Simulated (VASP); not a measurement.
# PaS (Fm-3m) in VASP: notebook

PaS is run at these levels: PBE, r2SCAN; tasks: single point.

Program: VASP 6.6.1. These are calculated values, not measurements. Logs are shortened: lines on timing, memory, paths and dates and some standing lists are left out, and cuts for length are marked.

**1. The cell of the first run**

It takes space group Fm-3m (No. 225, cubic). The conventional cell has a = 5.762 Å, b = 5.762 Å, c = 5.762 Å, α = 90.00°, β = 90.00°, γ = 90.00°. Pa (site symmetry m-3m) has 6 S at 2.88 Å within 3.8 Å. Within 3.8 Å of S (site symmetry m-3m) lie 6 Pa at 2.88 Å.

**2. Single point, PBE, collinear spin**

Input file INCAR:

```
SYSTEM = PaS
PREC = Accurate
ENCUT = 520
EDIFF = 1E-7
ISMEAR = 0
SIGMA = 0.05
LREAL = .False.
LASPH = .True.
NELM = 150
ALGO = Normal
ISIF = 2
LWAVE = .False.
LCHARG = .True.
ISPIN = 2
MAGMOM = 2 0
LORBIT = 11
LMAXMIX = 6
GGA = PE
LELF = .True.
LVHAR = .True.
NBANDS = 20
```

Input file KPOINTS:

```
regular mesh
0
Gamma
  6 6 6
  0 0 0
```

Input file POSCAR:

```
PaS
1.0
    0.0000000000      2.8811451167      2.8811451167
    2.8811451167      0.0000000000      2.8811451167
    2.8811451167      2.8811451167      0.0000000000
Pa S
1 1
Direct
    0.5000000000      0.5000000000      0.5000000000
    0.0000000000      0.0000000000      0.0000000000
```

Potentials or basis: VASP PAW PBE potentials, release 64 (Pa, S).

The run is started by

```bash
> cat potpaw_PBE.64/Pa/POTCAR potpaw_PBE.64/S/POTCAR > POTCAR
> mpirun -np 1 vasp_std > vasp.out
```

OUTCAR:

```text
SYSTEM = PaS
   PREC = Accurate
   ENCUT = 520
   EDIFF = 1E-7
   ISMEAR = 0
   LREAL = .False.
   LASPH = .True.
   NELM = 150
   ISIF = 2
   ISPIN = 2
   LORBIT = 11
   GGA = PE

 ion  position               nearest neighbor table
   1  0.500  0.500  0.500-   2 2.88   2 2.88   2 2.88   2 2.88   2 2.88   2 2.88
   2  0.000  0.000  0.000-   1 2.88   1 2.88   1 2.88   1 2.88   1 2.88   1 2.88

  LATTYP: Found a face centered cubic cell.
 ALAT       =     5.7622902334

  Lattice vectors:

 A1 = (   0.0000000000,   2.8811451167,   2.8811451167)
 A2 = (   2.8811451167,   0.0000000000,   2.8811451167)
 A3 = (   2.8811451167,   2.8811451167,   0.0000000000)

Analysis of symmetry for initial positions (statically):
=====================================================================
 Subroutine PRICEL returns:
 Original cell was already a primitive cell.

 Routine SETGRP: Setting up the symmetry group for a
 face centered cubic supercell.

 Subroutine GETGRP returns: Found 48 space group operations
 (whereof 48 operations were pure point group operations)
 out of a pool of 48 trial point group operations.

The static configuration has the point symmetry O_h .

Analysis of symmetry for dynamics (positions and initial velocities):
=====================================================================
 Subroutine PRICEL returns:
 Original cell was already a primitive cell.

 Routine SETGRP: Setting up the symmetry group for a
 face centered cubic supercell.

 Subroutine GETGRP returns: Found 48 space group operations
 (whereof 48 operations were pure point group operations)
 out of a pool of 48 trial point group operations.

The dynamic configuration has the point symmetry O_h .

Analysis of structural, dynamic, and magnetic symmetry:
=====================================================================
 Subroutine PRICEL returns:
 Original cell was already a primitive cell.

 Routine SETGRP: Setting up the symmetry group for a
 face centered cubic supercell.

 Subroutine GETGRP returns: Found 48 space group operations
 (whereof 48 operations were pure point group operations)
 out of a pool of 48 trial point group operations.

The overall configuration has the point symmetry O_h .

 Subroutine INISYM returns: Found 48 space group operations
 (whereof 48 operations are pure point group operations),
 and found     1 'primitive' translations

----------------------------------------------------------------------------------------

                                     Primitive cell

  volume of cell :      47.8328

  direct lattice vectors                    reciprocal lattice vectors
     0.000000000  2.881145117  2.881145117    -0.173542109  0.173542109  0.173542109
     2.881145117  0.000000000  2.881145117     0.173542109 -0.173542109  0.173542109
     2.881145117  2.881145117  0.000000000     0.173542109  0.173542109 -0.173542109

  length of vectors
     4.074554499  4.074554499  4.074554499     0.300583750  0.300583750  0.300583750

  position of ions in fractional coordinates (direct lattice)
     0.500000000  0.500000000  0.500000000
     0.000000000  0.000000000  0.000000000

  ion indices of the primitive-cell ions
   primitive index   ion index
                 1           1
                 2           2

----------------------------------------------------------------------------------------

 KPOINTS: regular mesh

Automatic generation of k-mesh.
 Grid dimensions read from file:
 generate k-points for:    6    6    6

 Generating k-lattice:

  Cartesian coordinates                     Fractional coordinates (reciprocal lattice)
    -0.028923685  0.028923685  0.028923685     0.166666667  0.000000000  0.000000000
     0.028923685 -0.028923685  0.028923685     0.000000000  0.166666667  0.000000000
     0.028923685  0.028923685 -0.028923685     0.000000000  0.000000000  0.166666667

  Length of vectors
     0.050097292  0.050097292  0.050097292

  Shift w.r.t. Gamma in fractional coordinates (k-lattice)
     0.000000000  0.000000000  0.000000000

 Subroutine IBZKPT returns following result:
 ===========================================

 Found     16 irreducible k-points:

 Following reciprocal coordinates:
            Coordinates               Weight
  0.000000  0.000000  0.000000      1.000000
  0.166667  0.000000  0.000000      8.000000
  0.333333  0.000000  0.000000      8.000000
  0.500000  0.000000  0.000000      4.000000
  0.166667  0.166667  0.000000      6.000000
  0.333333  0.166667  0.000000     24.000000
[... 8 lines left out ...]
 -0.333333  0.333333  0.166667     24.000000
 -0.333333  0.500000  0.166667     12.000000
   k-points           NKPTS =     16   k-points in BZ     NKDIM =     16   number of bands    NBANDS=     20
   number of dos      NEDOS =    301   number of ions     NIONS =      2
   total plane-waves  NPLWV =  27000
   dimension x,y,z NGX =    30 NGY =   30 NGZ =   30
   dimension x,y,z NGXF=    60 NGYF=   60 NGZF=   60
   ions per type =               1   1
   NGX,Y,Z   is equivalent  to a cutoff of  12.24, 12.24, 12.24 a.u.
   NGXF,Y,Z  is equivalent  to a cutoff of  24.48, 24.48, 24.48 a.u.
 SYSTEM =  PaS
   PREC   = accura    normal or accurate (medium, high low for compatibility)
   ISTART =      0    job   : 0-new  1-cont  2-samecut
   ICHARG =      2    charge: 1-file 2-atom 10-const
   ISPIN  =      2    spin polarized calculation?
   LNONCOLLINEAR =      F non collinear calculations
   LSORBIT =      F    spin-orbit coupling
   LASPH  =      T    aspherical Exc in radial PAW
   ENCUT  =  520.0 eV  38.22 Ry    6.18 a.u.   7.58  7.58  7.58*2*pi/ulx,y,z
   NELM   =    150;   NELMIN=  2; NELMDL= -5     # of ELM steps
   EDIFF  = 0.1E-06   stopping-criterion for ELM
   LREAL  =      F    real-space projection
   EDIFFG = 0.1E-05   stopping-criterion for IOM
   NSW    =      0    number of steps for IOM
   IBRION =     -1    ionic relax: 0-MD 1-quasi-New 2-CG
   NFREE  =      0    steps in history (QN), initial steepest desc. (CG)
   ISIF   =      2    stress and relaxation
   ISYM   =      2    0-nonsym 1-usesym 2-fastsym
   POTIM  = 0.5000    time-step for ionic-motion
   TEBEG  =    0.0;   TEEND  =   0.0 temperature during run
   PSTRESS=    0.0 pullay stress
   NELECT =      19.0000    total number of electrons
   NUPDOWN=      -1.0000    fix difference up-down
   EMIN   =  10.00;   EMAX   =-10.00  energy-range for DOS
   EFERMI =   0.00;   METHOD = LEGACY
   ISMEAR =     0;   SIGMA  =   0.05  broadening in eV -4-tet -1-fermi 0-gaus
   EFERMI_NEDOS =   21; number of points for ismear=-14 and -15
   IALGO  =     38    algorithm
   IMIX   =      4    mixing-type and parameters
     AMIX     =   0.40;   BMIX     =  1.00
     AMIX_MAG =   1.60;   BMIX_MAG =  1.00
  volume/ion in A,a.u.               =      23.92       161.40
  Fermi-wavevector in a.u.,A,eV,Ry     =   1.203421  2.274136 19.704256  1.448222
  Thomas-Fermi vector in A             =   2.339175
   LORBIT       =     11    0 simple, 1 ext, 2 COOP (PROOUT), +10 PAW based schemes
   GGA     = PE    functional components
   LHFCALC =     F    Hartree Fock is set to
   AEXX    =    0.0000 exact exchange contribution
   IVDW    =     0    specifies the selected vdW correction
   LEPSILON=     F    determine dielectric tensor
   LRPA    =     F    only Hartree local field effects (RPA)
 spin polarized calculation
 Gauss-broadening in eV      SIGMA  =   0.05
  energy-cutoff  :      520.00
  volume of cell :       47.83
 maximum number of plane-waves:      1308
   NGX = 15   NGY = 15   NGZ = 15

 number of electron      19.0000000 magnetization       0.6099976

 Free energy of the ion-electron system (eV)
  ---------------------------------------------------
  ext. energy  EPLUGINS =         0.00000000
  ---------------------------------------------------
  free energy    TOTEN  =       -16.43996019 eV

  energy without entropy =      -16.43219750  energy(sigma->0) =      -16.43607885

 E-fermi :   9.8447     XC(G=0): -10.8559

 val. band max:        9.8343925096   @ k =   0.1667   0.1667   0.0000
 cond. band min:       9.8519316057   @ k =   0.0000   0.0000   0.0000
 fundamental gap:      0.0175390961
 Fermi energy:         9.8446564090

 spin component 1

 k-point     1 :       0.0000    0.0000    0.0000
  band No.  band energies     occupation
      1     -32.8144      1.00000
      2      -9.0368      1.00000
      3      -9.0368      1.00000
      4      -9.0368      1.00000
      5      -4.8470      1.00000
      6       5.8077      1.00000
[... 12 lines left out ...]
     19      11.6688      0.00000
     20      11.6688      0.00000
[... 323 lines left out ...]
 k-point    16 :      -0.3333    0.5000    0.1667
  band No.  band energies     occupation
      1     -32.7684      1.00000
      2      -9.6467      1.00000
      3      -9.4337      1.00000
      4      -9.4311      1.00000
      5      -4.1436      1.00000
      6       4.6689      1.00000
[... 12 lines left out ...]
     19      13.9088      0.00000
     20      14.4993      0.00000
 Fermi energy:         9.8446564090

 spin component 2

 k-point     1 :       0.0000    0.0000    0.0000
  band No.  band energies     occupation
      1     -32.5183      1.00000
      2      -8.8045      1.00000
      3      -8.8045      1.00000
      4      -8.8045      1.00000
      5      -4.8337      1.00000
      6       5.8462      1.00000
[... 12 lines left out ...]
     19      11.8824      0.00000
     20      11.8824      0.00000
[... 323 lines left out ...]
 k-point    16 :      -0.3333    0.5000    0.1667
  band No.  band energies     occupation
      1     -32.4717      1.00000
      2      -9.4206      1.00000
      3      -9.2105      1.00000
      4      -9.2052      1.00000
      5      -4.1342      1.00000
      6       4.7253      1.00000
[... 12 lines left out ...]
     19      14.0683      0.00000
     20      14.7030      0.00000

------------------------ aborting loop because EDIFF is reached ----------------------------------------

  FORCE on cell =-STRESS in cart. coord.  units (eV):
  Direction    XX          YY          ZZ          XY          YZ          ZX
  --------------------------------------------------------------------------------------
  -------------------------------------------------------------------------------------
  Total       -4.0238820     -4.0238820     -4.0238820      0.0000000      0.0000000      0.0000000
  in kB     -134.7815440   -134.7815440   -134.7815440      0.0000000      0.0000000      0.0000000
  external PRESSURE =    -134.7815440 kB  Pullay stress =       0.0000000 kB

 VOLUME and BASIS-vectors are now :
 -----------------------------------------------------------------------------
  energy-cutoff  :      520.00
  volume of cell :       47.83
      direct lattice vectors                 reciprocal lattice vectors
     0.000000000  2.881145117  2.881145117    -0.173542109  0.173542109  0.173542109
     2.881145117  0.000000000  2.881145117     0.173542109 -0.173542109  0.173542109
     2.881145117  2.881145117  0.000000000     0.173542109  0.173542109 -0.173542109

 POSITION                                       TOTAL-FORCE (eV/Angst)
 -----------------------------------------------------------------------------------
      2.88115      2.88115      2.88115         0.000000      0.000000      0.000000
      0.00000      0.00000      0.00000        -0.000000     -0.000000     -0.000000
 -----------------------------------------------------------------------------------
    total drift:                               -0.000000     -0.000000      0.000000

  FREE ENERGIE OF THE ION-ELECTRON SYSTEM (eV)
  ---------------------------------------------------
  free  energy   TOTEN  =       -16.4399601928 eV

  energy  without entropy=      -16.4321975048  energy(sigma->0) =      -16.43607885

 total charge

# of ion       s       p       d       f       tot
--------------------------------------------------
    1        2.096   5.854   1.061   1.464  10.475
    2        1.316   2.385   0.000   0.000   3.701
--------------------------------------------------
tot          3.412   8.239   1.061   1.464  14.176

 magnetization (x)

# of ion       s       p       d       f       tot
--------------------------------------------------
    1        0.005   0.009   0.045   0.465   0.525
    2       -0.002  -0.019   0.000   0.000  -0.021
--------------------------------------------------
tot          0.003  -0.009   0.045   0.465   0.505
```

Wall time 50 s (1 thread of Intel Xeon Platinum 8259CL at 2.50GHz (Skylake/Cascade Lake), shared host); peak memory 0.21 GiB.

What came out:

* Free energy: -16.4400 eV
* Pressure: -13.5 GPa
* Net moment: 0.61 μB per cell
* Site moments: Pa +0.53; S -0.02 μB
* Valence electrons inside the program's atomic spheres: Pa 10.47; S 3.70

Caveat: the cell stands under tension; spin-orbit coupling is left out, which moves the levels of the heavy elements.

[end of part 1 of 2]
